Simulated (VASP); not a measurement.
Wanted: the native input for a VASP 6.6.1 run.

* Task: single point
* Functional: r2SCAN
* Potentials or basis: VASP PAW PBE potentials, release 64 (Ag)
* Cutoff: 520 eV
* k mesh: 20 × 20 × 20
* Occupations: gaussian, width 0.15 eV
* Spin: no spin polarisation
* Dipole correction: no
* Further INCAR settings: ALGO = Normal; EDIFF = 1e-07; NBANDS = 12

The system is Ag.

```xyz
1
Lattice="0.0000 1.9920 2.0942 1.9920 0.0000 2.0942 1.9920 1.9920 0.0000" Properties=species:S:1:pos:R:3 pbc="T T T"
Ag    0.0000    0.0000    0.0000
```

This cell differs from its parent crystal: strain -0.025 along x and y, +0.025 along z.

The input as run:

POSCAR

```
Ag
1.0
    0.0000000000      1.9920225000      2.0941775000
    1.9920225000      0.0000000000      2.0941775000
    1.9920225000      1.9920225000      0.0000000000
Ag
1
Direct
    0.0000000000      0.0000000000      0.0000000000
```

INCAR.step1

```
  ALGO = Normal
  EDIFF = 1E-4
  ENCUT = 520
  GGA = PE
  ISMEAR = 0
  LASPH = True
  LCHARG = False
  LREAL = False
  LWAVE = True
  NBANDS = 12
  NELM = 80
  PREC = Accurate
  SIGMA = 0.15
```

INCAR.step2

```
  ALGO = Normal
  EDIFF = 1E-7
  ENCUT = 520
  ISIF = 2
  ISMEAR = 0
  ISTART = 1
  LASPH = True
  LCHARG = False
  LMIXTAU = True
  LREAL = False
  LWAVE = False
  METAGGA = R2SCAN
  NBANDS = 12
  NELM = 80
  PREC = Accurate
  SIGMA = 0.15
```

KPOINTS

```
k-points
0
Gamma
  20 20 20
```

Potentials or basis: VASP PAW PBE potentials, release 64 (Ag).

Launch:

```bash
$ cat potpaw_PBE.64/Ag/POTCAR > POTCAR
$ cp INCAR.step1 INCAR
$ mpirun -np 1 vasp_std > vasp.out
$ cp INCAR.step2 INCAR
$ mpirun -np 1 vasp_std > vasp.out
```

Results of the run:

```yaml
Pressure: 4.8 GPa
Band_gap_on_the_k_mesh: zero (an odd number of electrons rules out a gap without spin polarisation)
```

Caveat: the cell differs from its parent crystal (strain -0.025 along x and y, +0.025 along z); the cell stands under pressure; the PAW data sets were made with another functional, which shifts forces and pressure a little.

Wall time 2.3 min on 1 thread of Intel(R) Xeon(R) 6975P-C (Granite Rapids) (shared host), peak memory 0.25 GiB.
